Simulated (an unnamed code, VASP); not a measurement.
Be2CdO3: VASP beside the unnamed code

INCAR

```
PREC     = Accurate       # precision mode
ENCUT    = 520            # plane-wave cutoff, eV
EDIFF    = 1E-6           # SCF threshold, eV
ISMEAR   = 0              # smearing method
SIGMA    = 0.1            # smearing width, eV
LREAL    = False          # projectors in reciprocal space
LASPH    = True           # aspherical terms in the spheres
NELM     = 80             # most SCF steps
ALGO     = Normal         # electronic algorithm
ISIF     = 2              # what is computed and relaxed
LWAVE    = False          # write WAVECAR
LCHARG   = False          # write CHGCAR
GGA      = PE             # functional
NBANDS   = 26             # bands
```

File KPOINTS:

```
Automatic mesh
0
Gamma
  4 4 6
```

File POSCAR:

```
Be2CdO3
1.0
    2.5056542000     -4.3447088800      0.0000000000
    2.5056542000      4.3447088800      0.0000000000
   -0.0601676100      0.0000000000      2.8723718200
Be Cd O
2 1 3
Direct
    0.6670000000      0.3330000000      0.0000000000
    0.3330000000      0.6670000000      0.0000000000
    0.0000000000      0.0000000000      0.0000000000
    0.0000000000      0.5000000000      0.5000000000
    0.5000000000      0.0000000000      0.5000000000
    0.5000000000      0.5000000000      0.5000000000
```

Input for the unnamed code:

```yaml
crystal:
  lattice:
    - [2.5056542, -4.34470888, 0.0]
    - [2.5056542, 4.34470888, 0.0]
    - [-0.06016761, 0.0, 2.87237182]
  atoms:
    - { symbol: Be, position: [0.667, 0.333, 0.0] }
    - { symbol: Be, position: [0.333, 0.667, 0.0] }
    - { symbol: Cd, position: [0.0, 0.0, 0.0] }
    - { symbol: O, position: [0.0, 0.5, 0.5] }
    - { symbol: O, position: [0.5, 0.0, 0.5] }
    - { symbol: O, position: [0.5, 0.5, 0.5] }
basis:
  ecutwfc: 420
kpoints:
  mp_grid: { grid: [4, 4, 6] }
hamiltonian:
  xc: pbe
scf:
  occupations: { method: gaussian, width: 0.1 }
  lower_state_search: "off"
output:
  forces: true
  stress: true
  eigenvalues: true
```

Change from the starting cell: species swapped into the ErB2Ir3 type (C2/m, No. 12).

Alike in both runs: task single point; functional PBE; k mesh 4 × 4 × 6; occupations gaussian, width 0.1 eV; no spin polarisation.

|  | VASP | unnamed code |
| --- | --- | --- |
| version | VASP 6.6.1 | unnamed code |
| potentials or method | VASP PAW PBE potentials, release 64 (Be, Cd, O) | scalar-relativistic, plane waves, PAW |
| plane-wave cutoff (eV) | 520 | 420 |
| valence electrons in the cell | 34 | 42 |

The unnamed code gave:

```
gap on the k mesh at the Fermi level (eV)                     : none
pressure (GPa)                                                : -19.4
traceless stress, the component that is largest in VASP (GPa) : -35.86
```

Problem. What did VASP give for the same quantities?

Solution. gap on the k mesh at the Fermi level (eV): none; pressure (GPa): -19.2; traceless stress, the component that is largest in VASP (GPa): -35.78.

A gap of «none» marks a metal or a gap that the smearing closes. VASP's potentials hold 34 valence electrons a cell and the unnamed code's 42, so a difference there can come from the potentials and not from the codes.

The k mesh is coarse, so the values compare programs but aren't converged.

Time and hardware:

- unnamed code: 3.9 s of wall time on 1 thread of an Intel Xeon Platinum 8259CL (Skylake/Cascade Lake), started by `dft run input.yaml --threads 1 --pin off --max-ram 2560MiB --backend cpu --events-out ev --progress --plain --runs-dir out`.

Each run was timed once on a shared host, so it is rough. A time includes anything else that the run computed. The unnamed code was a development build. These times show the scale of the cost.
